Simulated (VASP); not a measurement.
Wanted: the native input for a VASP 6.6.1 run.

```
Task                   : single point
Functional             : PBE
Dispersion             : D3(BJ)
Potentials or basis    : VASP PAW PBE potentials, release 64 (C)
Cutoff                 : 520 eV
k mesh                 : 15 × 15 × 1
Occupations            : gaussian, width 0.1 eV
Spin                   : no spin polarisation
Dipole correction      : yes
Further INCAR settings : ALGO = Normal; EDIFF = 1e-06; NBANDS = 16
```

The structure of C lies in POSCAR:

```
C
1.0
    2.4657189597      0.0000000000      0.0000000000
   -1.2328594799      2.1353752577      0.0000000000
    0.0000000000      0.0000000000     17.5000000000
C
4
Direct
    0.3333333333      0.6666666667      0.2571428571
    0.6666666667      0.3333333333      0.2571428571
    0.6666666667      1.3333333333      0.4605714286
    1.0000000000      1.0000000000      0.4605714286
```

One way to write it, as run:

INCAR

```
SYSTEM = C
ALGO = Normal
DIPOL = 0.5 0.5 0.359
EDIFF = 1E-6
ENCUT = 520
GGA = PE
IDIPOL = 3
ISIF = 2
ISMEAR = 0
IVDW = 12
LASPH = .True.
LCHARG = .False.
LDIPOL = .True.
LREAL = .False.
LWAVE = .False.
NBANDS = 16
NELM = 60
PREC = Accurate
SIGMA = 0.1
```

KPOINTS

```
k-points
0
Gamma
  15 15 1
  0 0 0
```

Potentials or basis: VASP PAW PBE potentials, release 64 (C).

Launch:

```bash
$ cat potpaw_PBE.64/C/POTCAR > POTCAR
$ mpirun -np 1 vasp_std > vasp.out
```

Results of the run:

```yaml
Largest_force: 0.024 eV/Å
Band_gap_on_the_k_mesh: zero (filled and empty bands touch)
Dispersion_energy_per_atom: -0.115 eV
```

Wall time 23 s on 1 thread of Intel(R) Xeon(R) 6975P-C (Granite Rapids), on a shared host, peak memory 0.2 GiB.
